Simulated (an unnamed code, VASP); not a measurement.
Cd2TeSe5 in VASP and in the unnamed code

```
CELL_PARAMETERS angstrom
4.16832 -2.83163 0.16281
4.16832 2.83163 0.16281
0.25229 0.00000 8.38601
ATOMIC_POSITIONS crystal
Cd 0.26294 0.26294 0.24872
Cd 0.73706 0.73706 0.75128
Te 0.00000 0.00000 0.00000
Se 0.00000 0.00000 0.50000
Se 0.50000 0.50000 0.00000
Se 0.50000 0.50000 0.50000
Se 0.22770 0.22770 0.71850
Se 0.77230 0.77230 0.28150
```

Change from the starting cell: species swapped into the Na5LiN2 type (C2, No. 5).

Alike in both runs: functional PBE; k mesh 6 × 6 × 4; occupations gaussian, width 0.1 eV; no spin polarisation.

The unnamed code relaxed the structure, and its values are those at the end. VASP's run is a single point on that final structure, the one shown.

|  | VASP | unnamed code |
| --- | --- | --- |
| version | VASP 6.6.1 | unnamed code |
| potentials or method | VASP PAW PBE potentials, release 64 (Cd, Te, Se), cutoff 500 eV | scalar-relativistic, plane waves, PAW |
| valence electrons in the cell | 60 | 136 |

The unnamed code gave:

```
gap on the k mesh at the Fermi level (eV) : none
pressure (GPa)                            : 0.0
```

**Question.** Estimate VASP's values.

**Answer.** gap on the k mesh at the Fermi level (eV): none; pressure (GPa): 0.1.

A gap of «none» marks a metal or a gap that the smearing closes. The functional is the same, so the differences come from potentials, cutoffs and numerics. VASP's potentials hold 60 valence electrons a cell and the unnamed code's 136, so a difference there can come from the potentials and not from the codes.

Spin-orbit coupling is off throughout.

Cost of the runs:

|  | VASP | unnamed code |
| --- | --- | --- |
| wall time | not given | 12 min |
| run on | 1 core | 1 thread |
| processor | Intel Xeon 8259CL | Intel Xeon at 2.7 GHz |
| launch command | `mpirun -np 1 vasp_std > vasp.out` | `dft run input.yaml --threads 1 --pin off --max-ram 2560MiB --backend cpu --events-out ev --progress --plain --runs-dir out` |

Each run was timed once on a host shared with other jobs, which can slow it. The unnamed code's time covers its whole relaxation, of 13 steps. The unnamed code was a development build. These times show the scale of the cost.
